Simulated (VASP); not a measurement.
# H (I4/mmm) in VASP: settings compared, part 2 of 2

VASP 6.6.1. The steps go on from the part before.

### Step 4. Single point, PBE (11.54 Å³/atom)

This run uses another cell than the first one, of 11.54 Å³/atom.

INCAR

```
PREC     = Accurate       # precision mode
ENCUT    = 520            # plane-wave cutoff, eV
EDIFF    = 1E-7           # SCF threshold, eV
ISMEAR   = -1             # smearing method
SIGMA    = 0.05           # smearing width, eV
LREAL    = False          # projectors in reciprocal space
LASPH    = True           # aspherical terms in the spheres
NELM     = 80             # most SCF steps
ALGO     = Normal         # electronic algorithm
ISIF     = 2              # what is computed and relaxed
LWAVE    = False          # write WAVECAR
LCHARG   = False          # write CHGCAR
GGA      = PE             # functional
NBANDS   = 8              # bands
```

KPOINTS

```
Automatic mesh
0
Gamma
  11 11 11
```

POSCAR

```
H
1.0
   -1.6801815476      1.6801815476      2.0446583120
    1.6801815476     -1.6801815476      2.0446583120
    1.6801815476      1.6801815476     -2.0446583120
H
2
Direct
    0.0901377100      0.0901377100      0.0000000000
    0.9098622900      0.9098622900      0.0000000000
```

Potentials or basis: VASP PAW PBE potentials, release 64 (H).

Run with:

```bash
> cat potpaw_PBE.64/H/POTCAR > POTCAR
> mpirun -np 1 vasp_std > vasp.out
```

OUTCAR:

```text
PREC = Accurate
   ENCUT = 520
   EDIFF = 1E-7
   ISMEAR = -1
   LREAL = False
   LASPH = True
   NELM = 80
   ISIF = 2
   GGA = PE

 ion  position               nearest neighbor table
   1  0.090  0.090  0.000-   2 0.74
   2  0.910  0.910  0.000-   1 0.74

  LATTYP: Found a body centered tetragonal cell.
 ALAT       =     3.3603630952
 C/A-ratio  =     1.2169270130

  Lattice vectors:

 A1 = (  -1.6801815476,   1.6801815476,   2.0446583120)
 A2 = (   1.6801815476,  -1.6801815476,   2.0446583120)
 A3 = (   1.6801815476,   1.6801815476,  -2.0446583120)

Analysis of symmetry for initial positions (statically):
=====================================================================
 Subroutine PRICEL returns:
 Original cell was already a primitive cell.

 Routine SETGRP: Setting up the symmetry group for a
 body centered tetragonal supercell.

 Subroutine GETGRP returns: Found 16 space group operations
 (whereof 16 operations were pure point group operations)
 out of a pool of 16 trial point group operations.

The static configuration has the point symmetry D_4h.

Analysis of symmetry for dynamics (positions and initial velocities):
=====================================================================
 Subroutine PRICEL returns:
 Original cell was already a primitive cell.

 Routine SETGRP: Setting up the symmetry group for a
 body centered tetragonal supercell.

 Subroutine GETGRP returns: Found 16 space group operations
 (whereof 16 operations were pure point group operations)
 out of a pool of 16 trial point group operations.

The dynamic configuration has the point symmetry D_4h.

 Subroutine INISYM returns: Found 16 space group operations
 (whereof 16 operations are pure point group operations),
 and found     1 'primitive' translations

----------------------------------------------------------------------------------------

                                     Primitive cell

  volume of cell :      23.0884

  direct lattice vectors                    reciprocal lattice vectors
    -1.680181548  1.680181548  2.044658312     0.000000000  0.297586889  0.244539636
     1.680181548 -1.680181548  2.044658312     0.297586889  0.000000000  0.244539636
     1.680181548  1.680181548 -2.044658312     0.297586889  0.297586889  0.000000000

  length of vectors
     3.134748423  3.134748423  3.134748423     0.385172157  0.385172157  0.420851415

  position of ions in fractional coordinates (direct lattice)
     0.090137710  0.090137710  0.000000000
     0.909862290  0.909862290  0.000000000

  ion indices of the primitive-cell ions
   primitive index   ion index
                 1           1
                 2           2

----------------------------------------------------------------------------------------

 KPOINTS: Automatic mesh

Automatic generation of k-mesh.
 Grid dimensions read from file:
 generate k-points for:   11   11   11

 Generating k-lattice:

  Cartesian coordinates                     Fractional coordinates (reciprocal lattice)
     0.000000000  0.027053354  0.022230876     0.090909091 -0.000000000  0.000000000
     0.027053354  0.000000000  0.022230876    -0.000000000  0.090909091  0.000000000
     0.027053354  0.027053354  0.000000000     0.000000000  0.000000000  0.090909091

  Length of vectors
     0.035015651  0.035015651  0.038259220

  Shift w.r.t. Gamma in fractional coordinates (k-lattice)
     0.000000000  0.000000000  0.000000000

 Subroutine IBZKPT returns following result:
 ===========================================

 Found    126 irreducible k-points:

 Following reciprocal coordinates:
            Coordinates               Weight
  0.000000  0.000000  0.000000      1.000000
  0.090909 -0.000000  0.000000      8.000000
  0.181818 -0.000000  0.000000      8.000000
  0.272727  0.000000  0.000000      8.000000
  0.363636  0.000000  0.000000      8.000000
  0.454545  0.000000 -0.000000      8.000000
[... 16 lines left out ...]
 -0.272727  0.181818 -0.000000     16.000000
 -0.181818  0.181818  0.000000      4.000000
 [... further k-points ...]
   k-points           NKPTS =    126   k-points in BZ     NKDIM =    126   number of bands    NBANDS=      8
   number of dos      NEDOS =    301   number of ions     NIONS =      2
   total plane-waves  NPLWV =  13824
   dimension x,y,z NGX =    24 NGY =   24 NGZ =   24
   dimension x,y,z NGXF=    48 NGYF=   48 NGZF=   48
   ions per type =               2
   NGX,Y,Z   is equivalent  to a cutoff of  12.73, 12.73, 12.73 a.u.
   NGXF,Y,Z  is equivalent  to a cutoff of  25.46, 25.46, 25.46 a.u.
 SYSTEM =  unknown system
   PREC   = accura    normal or accurate (medium, high low for compatibility)
   ISTART =      0    job   : 0-new  1-cont  2-samecut
   ICHARG =      2    charge: 1-file 2-atom 10-const
   ISPIN  =      1    spin polarized calculation?
   LNONCOLLINEAR =      F non collinear calculations
   LSORBIT =      F    spin-orbit coupling
   LASPH  =      T    aspherical Exc in radial PAW
   ENCUT  =  520.0 eV  38.22 Ry    6.18 a.u.   5.83  5.83  5.83*2*pi/ulx,y,z
   NELM   =     80;   NELMIN=  2; NELMDL= -5     # of ELM steps
   EDIFF  = 0.1E-06   stopping-criterion for ELM
   LREAL  =      F    real-space projection
   EDIFFG = 0.1E-05   stopping-criterion for IOM
   NSW    =      0    number of steps for IOM
   IBRION =     -1    ionic relax: 0-MD 1-quasi-New 2-CG
   NFREE  =      0    steps in history (QN), initial steepest desc. (CG)
   ISIF   =      2    stress and relaxation
   ISYM   =      2    0-nonsym 1-usesym 2-fastsym
   POTIM  = 0.5000    time-step for ionic-motion
   TEBEG  =    0.0;   TEEND  =   0.0 temperature during run
   PSTRESS=    0.0 pullay stress
   NELECT =       2.0000    total number of electrons
   NUPDOWN=      -1.0000    fix difference up-down
   EMIN   =  10.00;   EMAX   =-10.00  energy-range for DOS
   EFERMI =   0.00;   METHOD = LEGACY
   ISMEAR =    -1;   SIGMA  =   0.05  broadening in eV -4-tet -1-fermi 0-gaus
   EFERMI_NEDOS =   21; number of points for ismear=-14 and -15
   IALGO  =     38    algorithm
   IMIX   =      4    mixing-type and parameters
     AMIX     =   0.40;   BMIX     =  1.00
     AMIX_MAG =   1.60;   BMIX_MAG =  1.00
  volume/ion in A,a.u.               =      11.54        77.90
  Fermi-wavevector in a.u.,A,eV,Ry     =   0.724359  1.368840  7.138919  0.524696
  Thomas-Fermi vector in A             =   1.814808
   LORBIT       =      0    0 simple, 1 ext, 2 COOP (PROOUT), +10 PAW based schemes
   GGA     = PE    functional components
   LHFCALC =     F    Hartree Fock is set to
   AEXX    =    0.0000 exact exchange contribution
   IVDW    =     0    specifies the selected vdW correction
   LEPSILON=     F    determine dielectric tensor
   LRPA    =     F    only Hartree local field effects (RPA)
 non-spin polarized calculation
  energy-cutoff  :      520.00
  volume of cell :       23.09
 maximum number of plane-waves:       636
   NGX = 11   NGY = 11   NGZ = 11

 number of electron       2.0000000 magnetization

 Free energy of the ion-electron system (eV)
  ---------------------------------------------------
  ext. energy  EPLUGINS =         0.00000000
  ---------------------------------------------------
  free energy    TOTEN  =        -6.77821971 eV

  energy without entropy =       -6.77821971  energy(sigma->0) =       -6.77821971

 E-fermi :  -7.0951     XC(G=0):  -5.3919

 val. band max:       -8.1567879651   @ k =  -0.4545   0.4545   0.4545
 cond. band min:       0.9136796540   @ k =   0.4545   0.0000  -0.0000
 fundamental gap:      9.0704676190
 Fermi energy:        -7.0951140810

 k-point     1 :       0.0000    0.0000    0.0000
  band No.  band energies     occupation
      1     -10.5643      2.00000
      2       5.5927      0.00000
      3       9.1533      0.00000
      4      15.6233      0.00000
      5      15.6233      0.00000
      6      17.7109      0.00000
      7      17.7109      0.00000
      8      19.2489      0.00000
[... 243 lines left out ...]
 k-point    24 :      -0.1818    0.1818    0.0000
  band No.  band energies     occupation
      1     -10.1098      2.00000
      2       4.5909      0.00000
      3       7.9295      0.00000
      4      13.4479      0.00000
      5      14.1256      0.00000
      6      14.6335      0.00000
      7      17.9594      0.00000
      8      20.3964      0.00000

 [... further k-points ...]
[... 5 lines left out ...]
  --------------------------------------------------------------------------------------
  -------------------------------------------------------------------------------------
  Total        0.0322061      0.0322061      0.3584933      0.0000000      0.0000000      0.0000000
  in kB        2.2348878      2.2348878     24.8770273      0.0000000      0.0000000      0.0000000
  external PRESSURE =       9.7822676 kB  Pullay stress =       0.0000000 kB

 VOLUME and BASIS-vectors are now :
 -----------------------------------------------------------------------------
  energy-cutoff  :      520.00
  volume of cell :       23.09
      direct lattice vectors                 reciprocal lattice vectors
    -1.680181548  1.680181548  2.044658312     0.000000000  0.297586889  0.244539636
     1.680181548 -1.680181548  2.044658312     0.297586889  0.000000000  0.244539636
     1.680181548  1.680181548 -2.044658312     0.297586889  0.297586889  0.000000000

 POSITION                                       TOTAL-FORCE (eV/Angst)
 -----------------------------------------------------------------------------------
      0.00000      0.00000      0.36860        -0.000000     -0.000000      0.444195
      0.00000      0.00000      3.72071         0.000000      0.000000     -0.444195
 -----------------------------------------------------------------------------------
    total drift:                               -0.000000      0.000000      0.000000

  FREE ENERGIE OF THE ION-ELECTRON SYSTEM (eV)
  ---------------------------------------------------
  free  energy   TOTEN  =        -6.7782197143 eV

  energy  without entropy=       -6.7782197143  energy(sigma->0) =       -6.77821971
```

Run time: 13 s. Hardware: 1 thread of Intel Xeon 6975P-C (Granite Rapids), shared host; peak memory 0.12 GiB.

What came out:

* Free energy: -6.7782 eV
* Pressure: 1.0 GPa
* Largest force: 0.444 eV/Å
* Band gap on the k mesh: 9.07 eV (least direct gap 9.88 eV)

Forces on the atoms (eV/Å):
```
H    0.000  0.000  0.444
H    0.000  0.000 -0.444
```

Caveat: this functional lacks dispersion, which holds the molecules together, so the pressure and a relaxed volume are unreliable.

### Step 5. The runs side by side

```tsv
level	cell	k mesh	smearing	grid for exact exchange (PRECFOCK)	share of exact exchange	gap on the mesh (eV)	pressure (GPa)	largest force (eV/Å)
r2SCANh+D3(BJ)	a = 3.156 Å, angles 115.2, 115.2, 98.6°, 2 atoms	6 × 6 × 6	gaussian 0.01 eV	Normal	0.1	10.47	-0.2	0.03
PBE	a = 3.092 Å, angles 115.2, 115.2, 98.6°, 2 atoms	11 × 11 × 11	fermi-dirac 0.05 eV	-	-	9.11	1.8	0.83
PBE	a = 3.135 Å, angles 115.2, 115.2, 98.6°, 2 atoms	11 × 11 × 11	fermi-dirac 0.05 eV	-	-	9.07	1.0	0.44
```

Alike in all rows: task single point; potentials or basis VASP PAW PBE potentials, release 64 (H); no spin polarisation; cutoff (eV) 520.

Caveats: this functional lacks dispersion, which holds the molecules together, so the pressure and a relaxed volume are unreliable (at least some runs); the PAW data sets were made with another functional, which shifts forces and pressure a little (at least some runs).

Absolute energies hang on the potentials; compare differences alone.
